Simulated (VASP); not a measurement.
# MnSi (zincblende type) (F-43m) in VASP: relaxation of cell and atoms with r2SCAN

Aim: the relaxation of cell and atoms of MnSi (zincblende type) with r2SCAN.

All numbers are computed with VASP 6.6.1; they aren't measurements. Logs are shortened: lines on timing, memory, paths and dates and some standing lists are left out, and cuts for length are marked.

## Step 1: The cell of the first run

The structure is cubic, space group F-43m (No. 216). The conventional cell has a = 3.950 Å, b = 3.950 Å, c = 3.950 Å, α = 90.00°, β = 90.00°, γ = 90.00°. Within 2.3 Å of Mn (site symmetry -43m) lie 4 Si at 1.71 Å. Si (site symmetry -43m) has 4 Mn at 1.71 Å within 2.3 Å.

## Step 2: Relaxation of cell and atoms, r2SCAN, collinear spin, ferromagnetic start, target pressure 280 GPa, at which the enthalpy is minimised

Contents of POSCAR:

```
MnSi
1.0
    0.0000000000      1.9749694590      1.9749694590
    1.9749694590      0.0000000000      1.9749694590
    1.9749694590      1.9749694590      0.0000000000
Mn Si
1 1
Direct
    0.0000000000      0.0000000000      0.0000000000
    0.2500000000      0.2500000000      0.2500000000
```

Contents of INCAR.step1:

```
PREC = Accurate ; ENCUT = 600
ISMEAR = -1 ; SIGMA = 0.05
LREAL = F ; LASPH = T
NELM = 150 ; ISPIN = 2
MAGMOM = 3 0 ; LMAXMIX = 4
GGA = PE ; ALGO = Normal
EDIFF = 1E-4 ; LWAVE = T
LCHARG = F
```

Contents of INCAR.step2:

```
PREC = Accurate ; ENCUT = 600
EDIFF = 1E-6 ; ISMEAR = -1
SIGMA = 0.05 ; LREAL = F
LASPH = T ; NELM = 150
ALGO = Normal ; ISIF = 3
LWAVE = F ; LCHARG = F
ISPIN = 2 ; MAGMOM = 3 0
LORBIT = 11 ; LMAXMIX = 4
METAGGA = R2SCAN ; LMIXTAU = T
IBRION = 2 ; NSW = 60
EDIFFG = -0.005 ; PSTRESS = 2800.0
ISTART = 1
```

Contents of KPOINTS:

```
regular mesh
0
Gamma
  15 15 15
```

Potentials or basis: VASP PAW PBE potentials, release 64 (Mn_pv, Si).

Run with:

```
$ cat potpaw_PBE.64/Mn_pv/POTCAR potpaw_PBE.64/Si/POTCAR > POTCAR
$ cp INCAR.step1 INCAR
$ mpirun -np 1 vasp_std > vasp.out
$ cp INCAR.step2 INCAR
$ mpirun -np 1 vasp_std > vasp.out
```

OUTCAR:

```text
PREC = Accurate
   ENCUT = 600
   EDIFF = 1E-6
   ISMEAR = -1
   LREAL = F
   LASPH = T
   NELM = 150
   ISIF = 3
   ISPIN = 2
   LORBIT = 11
   METAGGA = R2SCAN
   IBRION = 2
   NSW = 60
   EDIFFG = -0.005
   PSTRESS = 2800.0
   ISTART = 1

 ion  position               nearest neighbor table
   1  0.000  0.000  0.000-   2 1.71   2 1.71   2 1.71   2 1.71
   2  0.250  0.250  0.250-   1 1.71   1 1.71   1 1.71   1 1.71

  LATTYP: Found a face centered cubic cell.
 ALAT       =     3.9499389180

  Lattice vectors:

 A1 = (   0.0000000000,   1.9749694590,   1.9749694590)
 A2 = (   1.9749694590,   0.0000000000,   1.9749694590)
 A3 = (   1.9749694590,   1.9749694590,   0.0000000000)

Analysis of symmetry for initial positions (statically):
=====================================================================
 Subroutine PRICEL returns:
 Original cell was already a primitive cell.

 Routine SETGRP: Setting up the symmetry group for a
 face centered cubic supercell.

 Subroutine GETGRP returns: Found 24 space group operations
 (whereof 24 operations were pure point group operations)
 out of a pool of 48 trial point group operations.

The static configuration has the point symmetry T_d .

Analysis of symmetry for dynamics (positions and initial velocities):
=====================================================================
 Subroutine PRICEL returns:
 Original cell was already a primitive cell.

 Routine SETGRP: Setting up the symmetry group for a
 face centered cubic supercell.

 Subroutine GETGRP returns: Found 24 space group operations
 (whereof 24 operations were pure point group operations)
 out of a pool of 48 trial point group operations.

The dynamic configuration has the point symmetry T_d .

Analysis of structural, dynamic, and magnetic symmetry:
=====================================================================
 Subroutine PRICEL returns:
 Original cell was already a primitive cell.

 Routine SETGRP: Setting up the symmetry group for a
 face centered cubic supercell.

 Subroutine GETGRP returns: Found 24 space group operations
 (whereof 24 operations were pure point group operations)
 out of a pool of 48 trial point group operations.

The overall configuration has the point symmetry T_d .

 Subroutine INISYM returns: Found 24 space group operations
 (whereof 24 operations are pure point group operations),
 and found     1 'primitive' translations

----------------------------------------------------------------------------------------

                                     Primitive cell

  volume of cell :      15.4068

  direct lattice vectors                    reciprocal lattice vectors
     0.000000000  1.974969459  1.974969459    -0.253168472  0.253168472  0.253168472
     1.974969459  0.000000000  1.974969459     0.253168472 -0.253168472  0.253168472
     1.974969459  1.974969459  0.000000000     0.253168472  0.253168472 -0.253168472

  length of vectors
     2.793028594  2.793028594  2.793028594     0.438500656  0.438500656  0.438500656

  position of ions in fractional coordinates (direct lattice)
     0.000000000  0.000000000  0.000000000
     0.250000000  0.250000000  0.250000000

  ion indices of the primitive-cell ions
   primitive index   ion index
                 1           1
                 2           2

----------------------------------------------------------------------------------------

 KPOINTS: regular mesh

Automatic generation of k-mesh.
 Grid dimensions read from file:
 generate k-points for:   15   15   15

 Generating k-lattice:

  Cartesian coordinates                     Fractional coordinates (reciprocal lattice)
    -0.016877898  0.016877898  0.016877898     0.066666667  0.000000000  0.000000000
     0.016877898 -0.016877898  0.016877898     0.000000000  0.066666667  0.000000000
     0.016877898  0.016877898 -0.016877898     0.000000000  0.000000000  0.066666667

  Length of vectors
     0.029233377  0.029233377  0.029233377

  Shift w.r.t. Gamma in fractional coordinates (k-lattice)
     0.000000000  0.000000000  0.000000000

 Subroutine IBZKPT returns following result:
 ===========================================

 Found    120 irreducible k-points:

 Following reciprocal coordinates:
            Coordinates               Weight
  0.000000  0.000000  0.000000      1.000000
  0.066667  0.000000  0.000000      8.000000
  0.133333  0.000000  0.000000      8.000000
  0.200000  0.000000  0.000000      8.000000
  0.266667  0.000000  0.000000      8.000000
  0.333333  0.000000  0.000000      8.000000
[... 16 lines left out ...]
  0.133333  0.133333  0.000000      6.000000
  0.200000  0.133333  0.000000     24.000000
 [... further k-points ...]
   k-points           NKPTS =    120   k-points in BZ     NKDIM =    120   number of bands    NBANDS=     14
   number of dos      NEDOS =    301   number of ions     NIONS =      2
   total plane-waves  NPLWV =  13824
   dimension x,y,z NGX =    24 NGY =   24 NGZ =   24
   dimension x,y,z NGXF=    48 NGYF=   48 NGZF=   48
   ions per type =               1   1
   NGX,Y,Z   is equivalent  to a cutoff of  14.29, 14.29, 14.29 a.u.
   NGXF,Y,Z  is equivalent  to a cutoff of  28.57, 28.57, 28.57 a.u.
 SYSTEM =  unknown system
   PREC   = accura    normal or accurate (medium, high low for compatibility)
   ISTART =      1    job   : 0-new  1-cont  2-samecut
   ICHARG =      0    charge: 1-file 2-atom 10-const
   ISPIN  =      2    spin polarized calculation?
   LNONCOLLINEAR =      F non collinear calculations
   LSORBIT =      F    spin-orbit coupling
   LASPH  =      T    aspherical Exc in radial PAW
   ENCUT  =  600.0 eV  44.10 Ry    6.64 a.u.   5.58  5.58  5.58*2*pi/ulx,y,z
   NELM   =    150;   NELMIN=  2; NELMDL=  0     # of ELM steps
   EDIFF  = 0.1E-05   stopping-criterion for ELM
   LREAL  =      F    real-space projection
   EDIFFG = -.5E-02   stopping-criterion for IOM
   NSW    =     60    number of steps for IOM
   IBRION =      2    ionic relax: 0-MD 1-quasi-New 2-CG
   NFREE  =      1    steps in history (QN), initial steepest desc. (CG)
   ISIF   =      3    stress and relaxation
   ISYM   =      2    0-nonsym 1-usesym 2-fastsym
   POTIM  = 0.5000    time-step for ionic-motion
   TEBEG  =    0.0;   TEEND  =   0.0 temperature during run
   PSTRESS= 2800.0 pullay stress
   NELECT =      17.0000    total number of electrons
   NUPDOWN=      -1.0000    fix difference up-down
   EMIN   =  10.00;   EMAX   =-10.00  energy-range for DOS
   EFERMI =   0.00;   METHOD = LEGACY
   ISMEAR =    -1;   SIGMA  =   0.05  broadening in eV -4-tet -1-fermi 0-gaus
   EFERMI_NEDOS =   21; number of points for ismear=-14 and -15
   IALGO  =     38    algorithm
   IMIX   =      4    mixing-type and parameters
     AMIX     =   0.40;   BMIX     =  1.00
     AMIX_MAG =   1.60;   BMIX_MAG =  1.00
  volume/ion in A,a.u.               =       7.70        51.98
  Fermi-wavevector in a.u.,A,eV,Ry     =   1.691690  3.196830 38.937353  2.861815
  Thomas-Fermi vector in A             =   2.773411
   LORBIT       =     11    0 simple, 1 ext, 2 COOP (PROOUT), +10 PAW based schemes
   METAGGA = R2SCAN    functional components
   LHFCALC =     F    Hartree Fock is set to
   AEXX    =    0.0000 exact exchange contribution
   IVDW    =     0    specifies the selected vdW correction
   LEPSILON=     F    determine dielectric tensor
   LRPA    =     F    only Hartree local field effects (RPA)
 conjugate gradient relaxation of ions
 spin polarized calculation
  energy-cutoff  :      600.00
  volume of cell :       15.41
 maximum number of plane-waves:       533
   NGX = 11   NGY = 11   NGZ = 11

--------------------------------------- Ionic step        1  -------------------------------------------

 number of electron      17.0000008 magnetization       0.0036369

 number of electron      17.0000008 magnetization      -0.0006964

 Free energy of the ion-electron system (eV)
  ---------------------------------------------------
  ext. energy  EPLUGINS =         0.00000000
  ---------------------------------------------------
  free energy    TOTEN  =        -8.70819706 eV

  energy without entropy =       -8.69136684  energy(sigma->0) =       -8.69978195

------------------------ aborting loop because EDIFF is reached ----------------------------------------

  FORCE on cell =-STRESS in cart. coord.  units (eV):
  Direction    XX          YY          ZZ          XY          YZ          ZX
  --------------------------------------------------------------------------------------
  -------------------------------------------------------------------------------------
  Total       35.6818738     35.6818738     35.6818738     -0.0000000      0.0000000     -0.0000000
  in kB     3710.6251785   3710.6251785   3710.6251785     -0.0000000      0.0000000     -0.0000000
  external PRESSURE =     910.6251785 kB  Pullay stress =    2800.0000000 kB
[... 27 lines left out ...]
 number of electron      16.9999991 magnetization      -0.0000301

 number of electron      16.9999991 magnetization       0.0000087

 E-fermi :   7.8918     XC(G=0): -12.3980

 val. band max:        7.8916177435   @ k =  -0.2000   0.2000   0.0000
 cond. band min:       7.8947035807   @ k =   0.4667   0.0000   0.0000
 fundamental gap:      0.0030858372
 Fermi energy:         7.8917637650

 spin component 1

 k-point     1 :       0.0000    0.0000    0.0000
  band No.  band energies     occupation
      1     -40.9923      1.00000
      2     -40.9923      1.00000
      3     -40.9921      1.00000
      4      -3.1386      1.00000
      5       5.4572      1.00000
      6       5.4573      1.00000
      7       5.4573      1.00000
      8       7.5492      0.99894
      9       7.5492      0.99894
     10      16.9117      0.00000
     11      16.9117      0.00000
     12      16.9117      0.00000
[... 878 lines left out ...]
  energy  without entropy=      -12.5352259498  energy(sigma->0) =      -12.54632071

  enthalpy is  TOTEN    =        17.8401523241 eV   P V=       30.3975677846

[... ionic steps 4 to 14 ...]

--------------------------------------- Ionic step       15  -------------------------------------------

 number of electron      16.9999997 magnetization       0.0004073

------------------------ aborting loop because EDIFF is reached ----------------------------------------
[... 71 lines left out ...]
--------------------------------------- Ionic step       17  -------------------------------------------

 number of electron      16.9999997 magnetization       0.0035081

 Free energy of the ion-electron system (eV)
  ---------------------------------------------------
  ext. energy  EPLUGINS =         0.00000000
  ---------------------------------------------------
  free energy    TOTEN  =       -11.78437675 eV

  energy without entropy =      -11.76364634  energy(sigma->0) =      -11.77401155

 E-fermi :  15.0192     XC(G=0): -15.2096

 val. band max:       15.0156901267   @ k =   0.4000   0.3333   0.0667
 cond. band min:      15.0234334896   @ k =   0.4667   0.2667   0.0000
 fundamental gap:      0.0077433629
 Fermi energy:        15.0191954156

 spin component 1

 k-point     1 :       0.0000    0.0000    0.0000
  band No.  band energies     occupation
      1     -33.8019      1.00000
      2     -33.8018      1.00000
      3     -33.8018      1.00000
      4       1.0123      1.00000
      5      11.1758      1.00000
      6      11.1758      1.00000
      7      11.1758      1.00000
      8      13.7289      1.00000
      9      13.7289      1.00000
     10      26.4251      0.00000
     11      26.4251      0.00000
     12      26.4251      0.00000
[... 838 lines left out ...]
  energy  without entropy=      -11.7636463439  energy(sigma->0) =      -11.77401155

  enthalpy is  TOTEN    =        17.8074655634 eV   P V=       29.5918423105

 reached required accuracy - stopping structural energy minimisation

 total charge

# of ion       s       p       d       tot
------------------------------------------
    1        0.492   6.599   6.637  13.728
    2        1.026   1.349   0.000   2.375
--------------------------------------------------
tot          1.518   7.948   6.637  16.103

 magnetization (x)

# of ion       s       p       d       tot
------------------------------------------
    1        0.000   0.000   0.005   0.005
    2       -0.000   0.000   0.000   0.000
--------------------------------------------------
tot          0.000   0.000   0.005   0.005
```

Wall time 22 min (1 thread of Intel Xeon Platinum 8259CL at 2.50GHz (Skylake/Cascade Lake), shared host); peak memory 0.21 GiB.

What came out:

```yaml
Free_energy: -11.7844 eV
Relaxed_volume: 8.47 Å³/atom
Relaxed_cell: a = 2.882 Å, b = 2.882 Å, c = 2.882 Å, α = 60.00°, β = 60.00°, γ = 60.00°
Space_group_after_relaxing_to_0.1_Å: F-43m (No. 216)
Energy_change_on_relaxing_the_run_minimises_the_enthalpy: -1538.1 meV/atom
Ionic_steps: 17
Pressure_after_relaxing: 280.0 GPa
Net_moment: 0.00 μB per cell
Valence_electrons_inside_the_program's_atomic_spheres: Mn 13.73; Si 2.38
```

Step by step:
```tsv
step	energy change (eV)	largest force (eV/Å)	pressure (GPa)	volume (Å³)
1	0.0000	0.0000	371.06	15.41
2	-11.3573	0.0000	40.27	27.38
3	-3.8492	0.0000	257.71	17.39
4	-3.1062	0.0000	279.34	16.95
5	-3.0506	0.0000	280.68	16.92
6	-3.0516	0.0000	280.48	16.92
7	-3.0542	0.0000	280.61	16.92
8	-3.0542	0.0000	280.61	16.92
9	-3.0543	0.0000	280.60	16.92
10	-3.0544	0.0000	280.60	16.92
11	-3.0545	0.0000	280.57	16.92
12	-3.0549	0.0000	280.53	16.92
13	-3.0556	0.0000	280.44	16.92
14	-3.0569	0.0000	280.55	16.92
15	-3.0597	0.0000	280.48	16.92
16	-3.0652	0.0000	280.35	16.93
17	-3.0762	0.0000	280.04	16.93
```

Final structure:
```
Mn Si
1.0
     0.00000    2.03813    2.03813
     2.03813    0.00000    2.03813
     2.03813    2.03813    0.00000
Mn Si
1 1
Direct
  0.00000 0.00000 0.00000
  0.25000 0.25000 0.25000
```

Caveat: the cell is relaxed towards a set pressure, so the run minimises the enthalpy, not the energy; atoms lie so close that the PAW spheres overlap strongly, which falsifies energies and pressures; the moments typed at the start vanished in this run; the PAW data sets were made with another functional, which shifts forces and pressure a little.
